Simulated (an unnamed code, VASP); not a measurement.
**Two plane-wave programs on MnPt2**

```xyz
3
Lattice="2.8584 0.0000 0.0000 -1.4292 2.4755 0.0000 0.0000 0.0000 6.5325" Properties=species:S:1:pos:R:3 pbc="T T T"
Pt    1.4292    0.8252    2.0656
Pt    0.0000    1.6503    4.4669
Mn    0.0000    0.0000    0.0000
```

Alike in both runs: task single point; functional PBE0; k mesh 6 × 6 × 2; occupations fermi-dirac, width 0.05 eV; collinear spin.

|  | VASP | unnamed code |
| --- | --- | --- |
| version | VASP 6.6.1 | unnamed code |
| potentials or method | VASP PAW PBE potentials, release 64 (Pt, Mn_pv) | unnamed-code PAW |
| plane-wave cutoff (eV) | 400 | 420 |
| valence electrons in the cell | 33 | 51 |

VASP gave:

| Property | Result |
| --- | --- |
| gap on the k mesh at the Fermi level (eV) | none |
| pressure (GPa) | -2.5 |
| traceless stress, the component that is largest in VASP (GPa) | 3.73 |
| rms of the force components (eV/Å) | 0.102 |
| net moment per atom (μB) | 1.60 |
| size of the moment on the site where the two differ most (μB) | 0.24 |

Problem. Estimate the unnamed code's values.

Solution. gap on the k mesh at the Fermi level (eV): none; pressure (GPa): -1.9; traceless stress, the component that is largest in VASP (GPa): 2.62; rms of the force components (eV/Å): 0.104; net moment per atom (μB): 1.63; size of the moment on the site where the two differ most (μB): 0.33.

Site moments also hang on the region over which each program counts them. Atom by atom the forces differ by 0.002 eV/Å (rms over components). A gap of «none» marks a metal or a gap that the smearing closes. The functional is the same, so the differences come from potentials, cutoffs and numerics. VASP's potentials hold 33 valence electrons a cell and the unnamed code's 51, so a difference there can come from the potentials and not from the codes.

The k mesh is coarse, so the values compare programs but aren't converged. Neither program's run includes spin-orbit coupling. Noted on the unnamed code's run: the magnetic or orbital state may not be the lowest.

How long it took:

|  | VASP | unnamed code |
| --- | --- | --- |
| wall time | not given | 124 s |
| run on | 4 cores (one MPI rank each) | 2 threads |
| processor | Intel Xeon Platinum 8488C (Sapphire Rapids) | AMD EPYC 7R13 (Zen 3) |
| GPUs | none | 1 NVIDIA H100 GPU |
| launch command | `mpirun -np 4 vasp_std > vasp.out` | not recorded |

Each time is that of a single run on a shared host, so it is rough. A run may also have computed things that aren't shown. The unnamed code was a development build. These times show the scale of the cost.
